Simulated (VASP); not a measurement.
Runs of VASP 6.6.1 on Pt. The structure is that of space group Im-3m (No. 229), or close to it. The cells are those of the table. 

| cell | further INCAR settings | gap on the mesh (eV) | pressure (GPa) |
| --- | --- | --- | --- |
| a = 2.778, b = 2.710, c = 2.710 Å, angles 108.4, 109.5, 109.5°, 1 atom | ALGO = Fast; EDIFF = 1e-06; NBANDS = 11 | none | (b) |
| a = 2.801, b = 2.687, c = 2.687 Å, angles 107.7, 109.5, 109.5°, 1 atom | ALGO = Fast; EDIFF = 1e-06; NBANDS = 11 | none | (a) |
| a = 2.813, b = 2.676, c = 2.676 Å, angles 107.4, 109.5, 109.5°, 1 atom | ALGO = Fast; EDIFF = 1e-07; NBANDS = 11 | none | -9.4 |
| a = 2.825, b = 2.665, c = 2.665 Å, angles 107.0, 109.5, 109.5°, 1 atom | ALGO = Fast; EDIFF = 1e-06; NBANDS = 11 | none | -8.7 |
| a = 2.767, b = 2.721, c = 2.721 Å, angles 108.8, 109.5, 109.5°, 1 atom | ALGO = Fast; EDIFF = 1e-06; NBANDS = 11 | none | -11.1 |

Alike in all rows: task single point; level PBEsol; potentials or basis VASP PAW PBE potentials, release 64 (Pt); no spin polarisation; k mesh 22 × 22 × 22; cutoff (eV) 520; smearing gaussian 0.15 eV.

Q: Estimate the missing entries.

A: (a) -10.0; (b) -10.8.

Caveats: the cell stands under tension; the PAW data sets were made with another functional, which shifts forces and pressure a little; spin-orbit coupling is left out, which moves the levels of the heavy elements.

A k mesh can miss the band edges, and the runs leave out spin-orbit coupling on Pt.

A gap of «none» marks levels without a gap at the run's occupations.

Timing: 5 timed runs behind this (PBEsol single point) needed 68 to 86 s of wall time each (median 73 s), on one MPI rank of Intel Xeon 6975P-C (Granite Rapids). Launch command: `mpirun -np 1 vasp_std > vasp.out`. The hosts were shared, so the times are rough.
